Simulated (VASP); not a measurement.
# TiTe2 in VASP: further runs

Aim: see how the results for TiTe2 move with the level of theory and the settings. Levels: PBEsol, LDA, r2SCAN. Tasks: relaxation of cell and atoms.

All numbers are computed with VASP 6.6.1; they aren't measurements. Logs are shortened: lines on timing, memory, paths and dates and some standing lists are left out, and cuts for length are marked.

**1. The cell of the first run**

The cell holds a slab with vacuum, 3 atoms: a = 3.784 Å, b = 3.784 Å, c = 31.035 Å, α = 90.00°, β = 90.00°, γ = 120.00°.

**2. Relaxation of cell and atoms, PBEsol**

INCAR reads:

```
SYSTEM = TiTe2
ALGO = Normal ; DIPOL = 0.5 0.5 0.290
EDIFF = 1E-7 ; EDIFFG = -0.005
ENCUT = 500 ; GGA = PS
GGA_COMPAT = .False. ; IBRION = 2
IDIPOL = 3 ; ISIF = 3
ISMEAR = -1 ; LASPH = .True.
LATTICE_CONSTRAINTS = .TRUE. .TRUE. .FALSE. ; LCHARG = .False.
LDIPOL = .True. ; LREAL = .False.
LWAVE = .False. ; NELM = 120
NELMDL = -8 ; NELMIN = 4
NSW = 80 ; PREC = Accurate
SIGMA = 0.02
```

KPOINTS reads:

```
k-points
0
Gamma
  12 12 1
  0 0 0
```

POSCAR reads:

```
TiTe2
1.0
    3.7841921053      0.0000000000      0.0000000000
   -1.8920960526      3.2772064960      0.0000000000
    0.0000000000      0.0000000000     31.0348229728
Ti Te
1 2
Direct
    0.0000000000      0.0000000000      0.2899968209
    0.3333333333      0.6666666667      0.3454681695
    0.6666666667      0.3333333333      0.2345254724
```

Potentials or basis: VASP PAW PBE potentials, release 64 (Ti_sv, Te).

The run is started by

```sh
> cat potpaw_PBE.64/Ti_sv/POTCAR potpaw_PBE.64/Te/POTCAR > POTCAR
> mpirun -np 1 vasp_std > vasp.out
```

OUTCAR:

```text
SYSTEM = TiTe2
   EDIFF = 1E-7
   EDIFFG = -0.005
   ENCUT = 500
   GGA = PS
   IBRION = 2
   ISIF = 3
   ISMEAR = -1
   LASPH = .True.
   LREAL = .False.
   NELM = 120
   NELMDL = -8
   NELMIN = 4
   NSW = 80
   PREC = Accurate

 ion  position               nearest neighbor table
   1  0.000  0.000  0.290-   3 2.78   3 2.78   3 2.78   2 2.78   2 2.78   2 2.78
   2  0.333  0.667  0.345-   1 2.78   1 2.78   1 2.78
   3  0.667  0.333  0.235-   1 2.78   1 2.78   1 2.78

  LATTYP: Found a hexagonal cell.
 ALAT       =     3.7841921053
 C/A-ratio  =     8.2011753392

  Lattice vectors:

 A1 = (   3.7841921053,   0.0000000000,   0.0000000000)
 A2 = (  -1.8920960526,   3.2772064960,   0.0000000000)
 A3 = (   0.0000000000,   0.0000000000,  31.0348229728)

Analysis of symmetry for initial positions (statically):
=====================================================================
 Subroutine PRICEL returns:
 Original cell was already a primitive cell.

 Routine SETGRP: Setting up the symmetry group for a
 hexagonal supercell.

 Subroutine GETGRP returns: Found 12 space group operations
 (whereof  6 operations were pure point group operations)
 out of a pool of 24 trial point group operations.

The static configuration has the point symmetry C_3v.
 The point group associated with its full space group is D_3d.

Analysis of symmetry for dynamics (positions and initial velocities):
=====================================================================
 Subroutine PRICEL returns:
 Original cell was already a primitive cell.

 Routine SETGRP: Setting up the symmetry group for a
 hexagonal supercell.

 Subroutine GETGRP returns: Found 12 space group operations
 (whereof  6 operations were pure point group operations)
 out of a pool of 24 trial point group operations.

The dynamic configuration has the point symmetry C_3v.
 The point group associated with its full space group is D_3d.

 Subroutine INISYM returns: Found 12 space group operations
 (whereof  6 operations are pure point group operations),
 and found     1 'primitive' translations

----------------------------------------------------------------------------------------

                                     Primitive cell

  volume of cell :     384.8808

[... 103 lines left out ...]
     AMIX     =   0.40;   BMIX     =  1.00
     AMIX_MAG =   1.60;   BMIX_MAG =  1.00
  volume/ion in A,a.u.               =     128.29       865.77
  Fermi-wavevector in a.u.,A,eV,Ry     =   0.649187  1.226786  5.734091  0.421444
  Thomas-Fermi vector in A             =   1.718062
   LORBIT       =      0    0 simple, 1 ext, 2 COOP (PROOUT), +10 PAW based schemes
   GGA     = PS    functional components
   LHFCALC =     F    Hartree Fock is set to
   AEXX    =    0.0000 exact exchange contribution
   IVDW    =     0    specifies the selected vdW correction
   LEPSILON=     F    determine dielectric tensor
   LRPA    =     F    only Hartree local field effects (RPA)
 conjugate gradient relaxation of ions
 non-spin polarized calculation
  energy-cutoff  :      500.00
  volume of cell :      384.88
 maximum number of plane-waves:      9803
 NGX is ok and might be reduce to    28
   NGX = 13   NGY = 13   NGZ =113

--------------------------------------- Ionic step        1  -------------------------------------------

 number of electron      23.9999996 magnetization

 Free energy of the ion-electron system (eV)
  ---------------------------------------------------
  ext. energy  EPLUGINS =         0.00000000
  ---------------------------------------------------
  free energy    TOTEN  =       -17.33653061 eV

  energy without entropy =      -17.33465714  energy(sigma->0) =      -17.33559387

------------------------ aborting loop because EDIFF is reached ----------------------------------------

  FORCE on cell =-STRESS in cart. coord.  units (eV):
  Direction    XX          YY          ZZ          XY          YZ          ZX
  --------------------------------------------------------------------------------------
  -------------------------------------------------------------------------------------
  Total       -1.7118626     -1.7118626     -0.7727963     -0.0000000      0.0000000      0.0000000
  in kB       -7.1261217     -7.1261217     -3.2169874     -0.0000000      0.0000000      0.0000000
  external PRESSURE =      -5.8230769 kB  Pullay stress =       0.0000000 kB
[... 277 lines left out ...]
  FREE ENERGIE OF THE ION-ELECTRON SYSTEM (eV)
  ---------------------------------------------------
  free  energy   TOTEN  =       -17.3874636356 eV

  energy  without entropy=      -17.3860561535  energy(sigma->0) =      -17.38675989

 dipolmoment           0.000000      0.000000     -0.000000 electrons x Angstroem

--------------------------------------- Ionic step        9  -------------------------------------------

 number of electron      24.0000003 magnetization

 dipolmoment           0.000000      0.000000      0.000000 electrons x Angstroem

 Free energy of the ion-electron system (eV)
  ---------------------------------------------------
  ext. energy  EPLUGINS =         0.00000000
  ---------------------------------------------------
  free energy    TOTEN  =       -17.38747983 eV

  energy without entropy =      -17.38608368  energy(sigma->0) =      -17.38678175

 E-fermi :  -2.3059     XC(G=0):  -2.5356

 val. band max:       -2.3425933577   @ k =   0.3333  -0.0000   0.0000
 cond. band min:      -2.2419401116   @ k =   0.0833  -0.0000   0.0000
 fundamental gap:      0.1006532462
 Fermi energy:        -2.3059012692

 k-point     1 :       0.0000    0.0000    0.0000
  band No.  band energies     occupation
      1     -59.3843      2.00000
      2     -35.7360      2.00000
      3     -35.7360      2.00000
      4     -35.7268      2.00000
      5     -14.5617      2.00000
      6     -13.7276      2.00000
[... 340 lines left out ...]
      5     -12.4904      2.00000
      6     -12.4904      2.00000
[... 8 lines left out ...]
     15      -0.9903      0.00000
     16       0.3239      0.00000

------------------------ aborting loop because EDIFF is reached ----------------------------------------

 vacuum level on the upper side and lower side of the slab       (xc-potential included)        -0.060        -0.060

  FORCE on cell =-STRESS in cart. coord.  units (eV):
  Direction    XX          YY          ZZ          XY          YZ          ZX
  --------------------------------------------------------------------------------------
  -------------------------------------------------------------------------------------
  Total        0.0034220      0.0034220     -0.0240585      0.0000000      0.0000000     -0.0000000
  in kB        0.0152146      0.0152146     -0.1069655      0.0000000      0.0000000     -0.0000000
  external PRESSURE =      -0.0255121 kB  Pullay stress =       0.0000000 kB
[... 18 lines left out ...]
  FREE ENERGIE OF THE ION-ELECTRON SYSTEM (eV)
  ---------------------------------------------------
  free  energy   TOTEN  =       -17.3874798288 eV

  energy  without entropy=      -17.3860836755  energy(sigma->0) =      -17.38678175

 reached required accuracy - stopping structural energy minimisation

 vacuum level on the upper side and lower side of the slab         2.498         2.498
```

CONTCAR:

```text
TiTe2
   1.00000000000000
     3.6616568937953575   -0.0000000000018450    0.0000000000000000
    -1.8308284468508957    3.1710878899788701    0.0000000000000000
     0.0000000000000000    0.0000000000000000   31.0348229728000007
  Ti              Te
     1     2
Direct
     0.0000000000000000    0.0000000000000000    0.2899968209000008
     0.3333333332999970    0.6666666667000030    0.3464396515044595
     0.6666666667000030    0.3333333332999970    0.2335539903955438

  0.00000000E+00  0.00000000E+00  0.00000000E+00
  0.00000000E+00  0.00000000E+00  0.00000000E+00
  0.00000000E+00  0.00000000E+00  0.00000000E+00
```

Run time: 10 min. Hardware: 1 thread of AMD EPYC 9R45 (Zen 5), shared host; peak memory 0.53 GiB.

Results:

- Free energy: -17.3875 eV
- Relaxed cell: a = 3.662 Å, b = 3.662 Å, c = 31.035 Å, α = 90.00°, β = 90.00°, γ = 120.00°
- Space group after relaxing (to 0.1 Å): P-3m1 (No. 164)
- Energy gained by relaxing: 17.0 meV/atom
- Ionic steps: 9
- Largest force after relaxing: 0.004 eV/Å
- Band gap on the k mesh: zero (bands 12 and 13 overlap by 0.71 eV)

Forces on the atoms (eV/Å):
```
Ti   0.000  0.000  0.000
Te   0.000  0.000 -0.004
Te   0.000  0.000  0.004
```

Step by step:
```csv
step,energy change (eV),largest force (eV/Å),pressure (GPa),volume (Å³)
1,0.0000,0.2206,-0.58,384.88
2,-0.0403,0.2985,0.23,363.98
3,-0.0422,0.2043,0.08,367.45
4,-0.0458,0.1592,0.06,365.72
5,-0.0509,0.0171,0.01,360.55
6,-0.0509,0.0080,0.01,360.22
7,-0.0509,0.0040,0.01,360.08
8,-0.0509,0.0122,-0.02,360.67
9,-0.0509,0.0038,0.00,360.36
```

Final structure:
```cif
data_structure
_symmetry_space_group_name_H-M 'P 1'
_symmetry_Int_Tables_number 1
_cell_length_a 3.6617
_cell_length_b 3.6617
_cell_length_c 31.0348
_cell_angle_alpha 90.000
_cell_angle_beta 90.000
_cell_angle_gamma 120.000
_cell_volume 360.36
loop_
_atom_site_label
_atom_site_type_symbol
_atom_site_fract_x
_atom_site_fract_y
_atom_site_fract_z
_atom_site_occupancy
Ti1 Ti 0.00000 0.00000 0.29000 1
Te1 Te 0.33333 0.66667 0.34644 1
Te2 Te 0.66667 0.33333 0.23355 1
```

Levels at points of the mesh, in eV from the Fermi level:
| k point | band 8 | band 9 | band 10 | band 11 | band 12 | band 13 | band 14 | band 15 | band 16 |
| --- | --- | --- | --- | --- | --- | --- | --- | --- | --- |
| (0.00, 0.00, 0.00) | -1.60 | -1.33 | -1.33 | 0.46 | 0.53 | 0.53 | 1.46 | 1.46 | 3.68 |
| (0.50, 0.00, 0.00) | -4.22 | -2.38 | -1.81 | -1.69 | -0.49 | -0.18 | 1.40 | 1.73 | 3.15 |

Caveat: the relaxation moved the vacuum too, so the length across it says nothing of the material; the PAW data sets were made with another functional, which shifts forces and pressure a little; spin-orbit coupling is left out, which moves the levels of the heavy elements.

**3. Relaxation of cell and atoms, LDA**

INCAR reads:

```
SYSTEM = TiTe2
ALGO = Normal
DIPOL = 0.5 0.5 0.290
EDIFF = 1E-7
EDIFFG = -0.005
ENCUT = 500
GGA = CA
GGA_COMPAT = .FALSE.
IBRION = 2
IDIPOL = 3
ISIF = 3
ISMEAR = -1
LASPH = .TRUE.
LATTICE_CONSTRAINTS = .TRUE. .TRUE. .FALSE.
LCHARG = .FALSE.
LDIPOL = .TRUE.
LREAL = .FALSE.
LWAVE = .FALSE.
NELM = 120
NELMDL = -8
NELMIN = 4
NSW = 80
PREC = Accurate
SIGMA = 0.02
```

KPOINTS reads:

```
k-points
0
G
  12 12 1
  0 0 0
```

POSCAR is that of step 2.

Potentials or basis: VASP PAW LDA potentials, release 64 (Ti_sv, Te).

The run is started by

```sh
> cat potpaw_LDA.64/Ti_sv/POTCAR potpaw_LDA.64/Te/POTCAR > POTCAR
> mpirun -np 1 vasp_std > vasp.out
```

It took 8.9 min on 1 thread of AMD EPYC 9R45 (Zen 5), shared host; peak memory 0.4 GiB.

Results (log left out):

```
Free energy                           : -18.0837 eV
Relaxed cell                          : a = 3.626 Å, b = 3.626 Å, c = 31.035 Å, α = 90.00°, β = 90.00°, γ = 120.00°
Space group after relaxing (to 0.1 Å) : P-3m1 (No. 164)
Energy gained by relaxing             : 35.3 meV/atom
Ionic steps                           : 8
Band gap on the k mesh                : zero (bands 12 and 13 overlap by 0.73 eV)
```

The path:
| step | energy change (eV) | largest force (eV/Å) | pressure (GPa) | volume (Å³) |
| --- | --- | --- | --- | --- |
| 1 | 0.0000 | 0.4522 | -0.93 | 384.88 |
| 2 | -0.0902 | 0.3940 | 0.39 | 353.57 |
| 3 | -0.0974 | 0.2045 | 0.07 | 359.84 |
| 4 | -0.1011 | 0.1558 | 0.06 | 358.11 |
| 5 | -0.1057 | 0.0311 | 0.02 | 353.73 |
| 6 | -0.1058 | 0.0101 | 0.02 | 352.99 |
| 7 | -0.1058 | 0.0120 | -0.02 | 353.69 |
| 8 | -0.1059 | 0.0000 | 0.00 | 353.30 |

Final structure:
```xyz
3
Lattice="3.6256 0.0000 0.0000 -1.8128 3.1399 0.0000 0.0000 0.0000 31.0348" Properties=species:S:1:pos:R:3 pbc="T T T"
Ti    3.6256    0.0000    9.0000
Te    0.0000    2.0933   10.7406
Te    1.8128    1.0466    7.2594
```

Levels at points of the mesh, in eV from the Fermi level:
| k point | band 10 | band 11 | band 12 | band 13 | band 14 | band 15 |
| --- | --- | --- | --- | --- | --- | --- |
| (0.00, 0.00, 0.00) | -1.33 | 0.42 | 0.53 | 0.53 | 1.56 | 1.56 |
| (0.50, 0.00, 0.00) | -1.79 | -1.70 | -0.44 | -0.20 | 1.44 | 1.77 |

Caveat: the relaxation moved the vacuum too, so the length across it says nothing of the material; spin-orbit coupling is left out, which moves the levels of the heavy elements.

**4. Relaxation of cell and atoms, r2SCAN**

POSCAR is that of step 3.

INCAR.step1 reads:

```
PREC     = Accurate       # precision mode
ENCUT    = 550            # plane-wave cutoff, eV
ISMEAR   = -1             # smearing method
SIGMA    = 0.02           # smearing width, eV
LREAL    = False          # projectors in reciprocal space
LASPH    = True           # aspherical terms in the spheres
NELM     = 120            # most SCF steps
LDIPOL   = True         
IDIPOL   = 3            
DIPOL    = 0.5 0.5 0.290
GGA      = PE             # functional
ALGO     = Normal         # electronic algorithm
EDIFF    = 1E-5           # SCF threshold, eV
LWAVE    = True           # write WAVECAR
LCHARG   = False          # write CHGCAR
GGA_COMPAT= False        
IBRION   = 2              # ionic algorithm
ISIF     = 3              # what is computed and relaxed
EDIFFG   = -0.005         # ionic threshold
NELMIN   = 4            
NSW      = 100            # ionic steps
NELMDL   = -8           
LATTICE_CONSTRAINTS= .TRUE. .TRUE. .FALSE.
```

INCAR.step2 reads:

```
PREC     = Accurate       # precision mode
ENCUT    = 550            # plane-wave cutoff, eV
EDIFF    = 1E-7           # SCF threshold, eV
ISMEAR   = -1             # smearing method
SIGMA    = 0.02           # smearing width, eV
LREAL    = False          # projectors in reciprocal space
LASPH    = True           # aspherical terms in the spheres
NELM     = 120            # most SCF steps
ALGO     = Normal         # electronic algorithm
ISIF     = 3              # what is computed and relaxed
LWAVE    = False          # write WAVECAR
LCHARG   = False          # write CHGCAR
LDIPOL   = True         
IDIPOL   = 3            
DIPOL    = 0.5 0.5 0.290
METAGGA  = R2SCAN         # meta-GGA
LMIXTAU  = True         
IBRION   = 2              # ionic algorithm
NSW      = 80             # ionic steps
EDIFFG   = -0.005         # ionic threshold
ISTART   = 1            
GGA_COMPAT= False        
NELMIN   = 4            
LATTICE_CONSTRAINTS= .TRUE. .TRUE. .FALSE.
```

KPOINTS reads:

```
regular mesh
0
Gamma
  12 12 1
```

Potentials or basis: VASP PAW PBE potentials, release 64 (Ti_sv, Te).

The run is started by

```sh
> cat potpaw_PBE.64/Ti_sv/POTCAR potpaw_PBE.64/Te/POTCAR > POTCAR
> cp INCAR.step1 INCAR
> mpirun -np 1 vasp_std > vasp.out
> cp INCAR.step2 INCAR
> mpirun -np 1 vasp_std > vasp.out
```

It took 78 min on 1 thread of AMD EPYC 9R45 (Zen 5), shared host; peak memory 0.69 GiB.

It converged, with:

* Free energy: -66.2091 eV
* Relaxed cell: a = 3.791 Å, b = 3.791 Å, c = 31.035 Å, α = 90.00°, β = 90.00°, γ = 120.00°
* Space group after relaxing (to 0.1 Å): P-3m1 (No. 164)
* Energy gained by relaxing: 0.3 meV/atom
* Ionic steps: 7
* Band gap on the k mesh: zero (bands 12 and 13 overlap by 0.43 eV)

Forces on the atoms (eV/Å):
```
Ti   0.000  0.000  0.000
Te   0.000  0.000  0.002
Te   0.000  0.000 -0.002
```

The path:
```tsv
step	energy change (eV)	largest force (eV/Å)	pressure (GPa)	volume (Å³)
1	0.0000	0.0890	-0.06	384.88
2	-0.0005	0.0402	0.00	384.36
3	-0.0006	0.0212	0.02	384.15
4	-0.0010	0.0122	0.00	385.34
5	-0.0010	0.0057	-0.01	386.24
6	-0.0010	0.0052	-0.01	386.31
7	-0.0010	0.0022	0.00	386.25
```

Final structure:
```yaml
crystal:
  lattice:
    - [3.79093, 0.00000, 0.00000]
    - [-1.89546, 3.28304, 0.00000]
    - [0.00000, 0.00000, 31.03482]
  atoms:
    - { symbol: Ti, position: [0.00000, 0.00000, 0.29000] }
    - { symbol: Te, position: [0.33333, 0.66667, 0.34506] }
    - { symbol: Te, position: [0.66667, 0.33333, 0.23494] }
```

Levels at points of the mesh, in eV from the Fermi level:
```csv
k point,band 10,band 11,band 12,band 13,band 14,band 15
"(0.00, 0.00, 0.00)",-1.51,0.37,0.37,0.65,0.89,0.89
"(0.50, 0.00, 0.00)",-2.11,-1.98,-0.99,-0.06,1.15,1.54
```

Caveat: the relaxation moved the vacuum too, so the length across it says nothing of the material; the PAW data sets were made with another functional, which shifts forces and pressure a little; spin-orbit coupling is left out, which moves the levels of the heavy elements.

**5. Summary**

```csv
level,potentials or basis,cutoff (eV),gap on the mesh (eV),relaxed volume (Å³/atom)
PBEsol,"VASP PAW PBE potentials, release 64 (Ti_sv, Te)",500,none,120.12
LDA,"VASP PAW LDA potentials, release 64 (Ti_sv, Te)",500,none,117.77
r2SCAN,"VASP PAW PBE potentials, release 64 (Ti_sv, Te)",550,none,128.75
```

Alike in all rows: task relaxation of cell and atoms; no spin polarisation; cell relaxed; k mesh 12 × 12 × 1; smearing fermi-dirac 0.02 eV.

Caveats: the relaxation moved the vacuum too, so the length across it says nothing of the material; spin-orbit coupling is left out, which moves the levels of the heavy elements; the PAW data sets were made with another functional, which shifts forces and pressure a little (at least some runs).

Total energies depend on the potentials used, so only differences within one code and one set of settings carry meaning.

The gap in the log of VASP goes by the Fermi energy; the results here count the filled bands.